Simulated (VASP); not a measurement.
# InP in VASP: further runs, part 2 of 2

VASP 6.6.1. The steps go on from the part before.

### 4 Single point, PBE

This run uses another cell than the first one.

File INCAR:

```
SYSTEM = InP
PREC = Accurate
ENCUT = 400
EDIFF = 1E-6
ISMEAR = 0
SIGMA = 0.02
LREAL = .FALSE.
LASPH = .TRUE.
NELM = 120
ALGO = Normal
ISIF = 2
LWAVE = .FALSE.
LCHARG = .FALSE.
LDIPOL = .TRUE.
IDIPOL = 3
DIPOL = 0.5 0.5 0.500
GGA = PE
NBANDS = 16
GGA_COMPAT = .FALSE.
NELMDL = -8
```

File KPOINTS:

```
regular mesh
0
G
  9 9 1
  0 0 0
```

File POSCAR:

```
InP
1.0
    4.0260000000      0.0000000000      0.0000000000
   -2.0130000000      3.4866182756      0.0000000000
    0.0000000000      0.0000000000     28.0000000000
In P
1 1
Direct
    0.3333333333      0.6666666667      0.5025535714
    0.6666666667      0.3333333333      0.4974464286
```

Potentials or basis: VASP PAW PBE potentials, release 64 (In_d, P).

Run with:

```sh
cat potpaw_PBE.64/In_d/POTCAR potpaw_PBE.64/P/POTCAR > POTCAR
mpirun -np 1 vasp_std > vasp.out
```

OUTCAR:

```text
SYSTEM = InP
   PREC = Accurate
   ENCUT = 400
   EDIFF = 1E-6
   ISMEAR = 0
   LREAL = .FALSE.
   LASPH = .TRUE.
   NELM = 120
   ISIF = 2
   GGA = PE
   NELMDL = -8

 ion  position               nearest neighbor table
   1  0.333  0.667  0.503-   2 2.33   2 2.33   2 2.33
   2  0.667  0.333  0.497-   1 2.33   1 2.33   1 2.33

  LATTYP: Found a hexagonal cell.
 ALAT       =     4.0260000000
 C/A-ratio  =     6.9547938400

  Lattice vectors:

 A1 = (   4.0260000000,   0.0000000000,   0.0000000000)
 A2 = (  -2.0130000000,   3.4866182756,   0.0000000000)
 A3 = (   0.0000000000,   0.0000000000,  28.0000000000)

Analysis of symmetry for initial positions (statically):
=====================================================================
 Subroutine PRICEL returns:
 Original cell was already a primitive cell.

 Routine SETGRP: Setting up the symmetry group for a
 hexagonal supercell.

 Subroutine GETGRP returns: Found  6 space group operations
 (whereof  6 operations were pure point group operations)
 out of a pool of 24 trial point group operations.

The static configuration has the point symmetry C_3v.

Analysis of symmetry for dynamics (positions and initial velocities):
=====================================================================
 Subroutine PRICEL returns:
 Original cell was already a primitive cell.

 Routine SETGRP: Setting up the symmetry group for a
 hexagonal supercell.

 Subroutine GETGRP returns: Found  6 space group operations
 (whereof  6 operations were pure point group operations)
 out of a pool of 24 trial point group operations.

The dynamic configuration has the point symmetry C_3v.

 Subroutine INISYM returns: Found  6 space group operations
 (whereof  6 operations are pure point group operations),
 and found     1 'primitive' translations

----------------------------------------------------------------------------------------
[... 105 lines left out ...]
   GGA     = PE    functional components
   LHFCALC =     F    Hartree Fock is set to
   AEXX    =    0.0000 exact exchange contribution
   IVDW    =     0    specifies the selected vdW correction
   LEPSILON=     F    determine dielectric tensor
   LRPA    =     F    only Hartree local field effects (RPA)
 non-spin polarized calculation
 Gauss-broadening in eV      SIGMA  =   0.02
  energy-cutoff  :      400.00
  volume of cell :      393.04
 maximum number of plane-waves:      7243
 NGX is ok and might be reduce to    28
   NGX = 13   NGY = 13   NGZ = 91

 dipolmoment           0.000000      0.000000      0.000001 electrons x Angstroem

 number of electron      17.9999990 magnetization

 dipolmoment           0.000000      0.000000     -0.026076 electrons x Angstroem

 Free energy of the ion-electron system (eV)
  ---------------------------------------------------
  ext. energy  EPLUGINS =         0.00000000
  ---------------------------------------------------
  free energy    TOTEN  =        -7.22469777 eV

  energy without entropy =       -7.22469777  energy(sigma->0) =       -7.22469777

 E-fermi :  -3.7009     XC(G=0):  -1.5887

 val. band max:       -3.8160139821   @ k =   0.3333   0.3333   0.0000
 cond. band min:      -2.1888183980   @ k =   0.0000   0.0000   0.0000
 fundamental gap:      1.6271955841
 Fermi energy:        -3.7008575598

 k-point     1 :       0.0000    0.0000    0.0000
  band No.  band energies     occupation
      1     -18.3096      2.00000
      2     -18.1264      2.00000
      3     -18.1264      2.00000
      4     -17.8757      2.00000
      5     -17.8757      2.00000
      6     -14.5010      2.00000
[... 205 lines left out ...]
      3     -18.0042      2.00000
      4     -17.9162      2.00000
      5     -17.8999      2.00000
      6     -12.6211      2.00000
[... 8 lines left out ...]
     15       4.5320      0.00000
     16       4.7843      0.00000

------------------------ aborting loop because EDIFF is reached ----------------------------------------

 vacuum level on the upper side and lower side of the slab       (xc-potential included)        -0.171         0.158

  FORCE on cell =-STRESS in cart. coord.  units (eV):
  Direction    XX          YY          ZZ          XY          YZ          ZX
  --------------------------------------------------------------------------------------
  -------------------------------------------------------------------------------------
  Total        5.4608795      5.4608795      0.0182854     -0.0000000      0.0000000      0.0000000
  in kB       22.2606053     22.2606053      0.0745384     -0.0000000      0.0000000      0.0000000
  external PRESSURE =      14.8652496 kB  Pullay stress =       0.0000000 kB

 VOLUME and BASIS-vectors are now :
 -----------------------------------------------------------------------------
  energy-cutoff  :      400.00
  volume of cell :      393.04
      direct lattice vectors                 reciprocal lattice vectors
     4.026000000  0.000000000  0.000000000     0.248385494  0.143405432  0.000000000
    -2.013000000  3.486618276  0.000000000     0.000000000  0.286810864  0.000000000
     0.000000000  0.000000000 28.000000000     0.000000000  0.000000000  0.035714286

 POSITION                                       TOTAL-FORCE (eV/Angst)
 -----------------------------------------------------------------------------------
     -0.00000      2.32441     14.07150        -0.000000      0.000000      0.248685
      2.01300      1.16221     13.92850         0.000000      0.000000     -0.248685
 -----------------------------------------------------------------------------------
    total drift:                                0.000000      0.000000     -0.000097

  FREE ENERGIE OF THE ION-ELECTRON SYSTEM (eV)
  ---------------------------------------------------
  free  energy   TOTEN  =        -7.2246977671 eV

  energy  without entropy=       -7.2246977671  energy(sigma->0) =       -7.22469777

 vacuum level on the upper side and lower side of the slab         1.095         1.432
```

OSZICAR:

```text
N       E                     dE             d eps       ncg     rms          rms(c)
DAV:   1     0.995471668690E+02    0.99547E+02   -0.60412E+03   464   0.636E+02
DAV:   2     0.127194850779E+01   -0.98275E+02   -0.96965E+02   464   0.194E+02
DAV:   3    -0.780541629496E+01   -0.90774E+01   -0.90384E+01   512   0.673E+01
[... 19 lines left out ...]
DAV:  23    -0.722467941125E+01   -0.15047E-04   -0.44721E-07   424   0.404E-03    0.123E-03
DAV:  24    -0.722469215496E+01   -0.12744E-04   -0.59718E-07   400   0.217E-03    0.125E-03
DAV:  25    -0.722469484747E+01   -0.26925E-05   -0.38727E-08   400   0.121E-03    0.668E-04
DAV:  26    -0.722469740997E+01   -0.25625E-05   -0.54139E-08   384   0.822E-04    0.328E-04
DAV:  27    -0.722469776710E+01   -0.35713E-06   -0.39420E-09   456   0.295E-04
   1 F= -.72246978E+01 E0= -.72246978E+01  d E =-.111442E-17
```

It took 2.2 min on 1 thread of Intel Xeon 8481C, shared host; peak memory 0.4 GiB.

Results:

| Property | Result |
| --- | --- |
| Free energy | -7.2247 eV |
| Largest force | 0.249 eV/Å |
| Band gap on the k mesh | 1.63 eV (least direct gap 1.87 eV) |

Forces in eV/Å, atoms in the order of the input:
```
In   0.000  0.000  0.249
P    0.000  0.000 -0.249
```

Caveat: spin-orbit coupling is left out, which moves the levels of the heavy elements.

### 5 Single point, PBE

This run uses another cell than the first one.

File INCAR:

```
PREC = Accurate ; ENCUT = 400
EDIFF = 1E-6 ; ISMEAR = 0
SIGMA = 0.02 ; LREAL = False
LASPH = True ; NELM = 120
ALGO = Normal ; ISIF = 2
LWAVE = False ; LCHARG = False
LDIPOL = True ; IDIPOL = 3
DIPOL = 0.5 0.5 0.500 ; GGA = PE
NBANDS = 16 ; GGA_COMPAT = False
NELMDL = -8
```

File KPOINTS:

```
regular mesh
0
Gamma
  9 9 1
```

File POSCAR:

```
InP
1.0
    4.2980000000      0.0000000000      0.0000000000
   -2.1490000000      3.7221771855      0.0000000000
    0.0000000000      0.0000000000     28.0000000000
In P
1 1
Direct
    0.3333333333      0.6666666667      0.5178571429
    0.6666666667      0.3333333333      0.4821428571
```

Run with:

```sh
cat potpaw_PBE.64/In_d/POTCAR potpaw_PBE.64/P/POTCAR > POTCAR
mpirun -np 1 vasp_std > vasp.out
```

It took 99 s on 1 thread of Intel Xeon 8481C, shared host; peak memory 0.39 GiB.

It converged, with:

* Free energy: -7.1464 eV
* Largest force: 1.559 eV/Å
* Band gap on the k mesh: 0.95 eV (least direct gap 1.08 eV)

Forces in eV/Å, atoms in the order of the input:
```
In   0.000  0.000 -1.559
P    0.000  0.000  1.559
```

Levels at points of the mesh, in eV from the valence-band top:
```
           k point  band 5  band 6  band 7  band 8  band 9  band 10  band 11  band 12  band 13  band 14
(0.00, 0.00, 0.00)  -13.88   -9.72   -2.98    0.00    0.00     1.08     2.37     3.87     4.36     4.87
```

Caveat: spin-orbit coupling is left out, which moves the levels of the heavy elements.

### 6 Single point, PBE

This run uses another cell than the first one.

File INCAR:

```
SYSTEM = InP
ALGO = Normal
DIPOL = 0.5 0.5 0.500
EDIFF = 1E-6
ENCUT = 400
GGA = PE
GGA_COMPAT = .False.
IDIPOL = 3
ISIF = 2
ISMEAR = 0
LASPH = .True.
LCHARG = .False.
LDIPOL = .True.
LREAL = .False.
LWAVE = .False.
NBANDS = 16
NELM = 120
NELMDL = -8
PREC = Accurate
SIGMA = 0.02
```

File KPOINTS:

```
k-points
0
Gamma
  9 9 1
  0 0 0
```

File POSCAR:

```
InP
1.0
    4.2300000000      0.0000000000      0.0000000000
   -2.1150000000      3.6632874580      0.0000000000
    0.0000000000      0.0000000000     28.0000000000
In P
1 1
Direct
    0.3333333333      0.6666666667      0.5153035714
    0.6666666667      0.3333333333      0.4846964286
```

Potentials or basis: VASP PAW PBE potentials, release 64 (In_d, P).

Run with:

```sh
cat potpaw_PBE.64/In_d/POTCAR potpaw_PBE.64/P/POTCAR > POTCAR
mpirun -np 1 vasp_std > vasp.out
```

Wall time 2.3 min (1 thread of Intel Xeon 8481C, shared host); peak memory 0.4 GiB.

Results (log left out):

| Quantity | Value |
| --- | --- |
| Free energy | -7.3833 eV |
| Largest force | 0.988 eV/Å |
| Band gap on the k mesh | 1.27 eV |

Forces on the atoms (eV/Å):
```
In   0.000  0.000 -0.988
P    0.000  0.000  0.988
```

Levels at points of the mesh, in eV from the valence-band top:
```tsv
k point	band 5	band 6	band 7	band 8	band 9	band 10	band 11	band 12	band 13	band 14
(0.00, 0.00, 0.00)	-13.81	-9.90	-2.67	0.00	0.00	1.27	2.68	4.13	4.61	5.02
```

Caveat: spin-orbit coupling is left out, which moves the levels of the heavy elements.

### 7 Overview

| cell | gap on the mesh (eV) | largest force (eV/Å) |
| --- | --- | --- |
| a = 4.094, b = 4.094, c = 28.000 Å, angles 90.0, 90.0, 120.0°, 2 atoms, atomic positions A | 1.26 | 0.19 |
| a = 4.230, b = 4.230, c = 28.000 Å, angles 90.0, 90.0, 120.0°, 2 atoms, atomic positions B | 1.30 | 0.52 |
| a = 4.026, b = 4.026, c = 28.000 Å, angles 90.0, 90.0, 120.0°, 2 atoms, atomic positions A | 1.63 | 0.25 |
| a = 4.298, b = 4.298, c = 28.000 Å, angles 90.0, 90.0, 120.0°, 2 atoms, atomic positions C | 0.95 | 1.56 |
| a = 4.230, b = 4.230, c = 28.000 Å, angles 90.0, 90.0, 120.0°, 2 atoms, atomic positions D | 1.27 | 0.99 |

Alike in all rows: task single point; level PBE; potentials or basis VASP PAW PBE potentials, release 64 (In_d, P); no spin polarisation; k mesh 9 × 9 × 1; cutoff (eV) 400; smearing gaussian 0.02 eV.

Caveats: spin-orbit coupling is left out, which moves the levels of the heavy elements.

Total energies depend on the potentials used, so only differences within one code and one set of settings carry meaning.
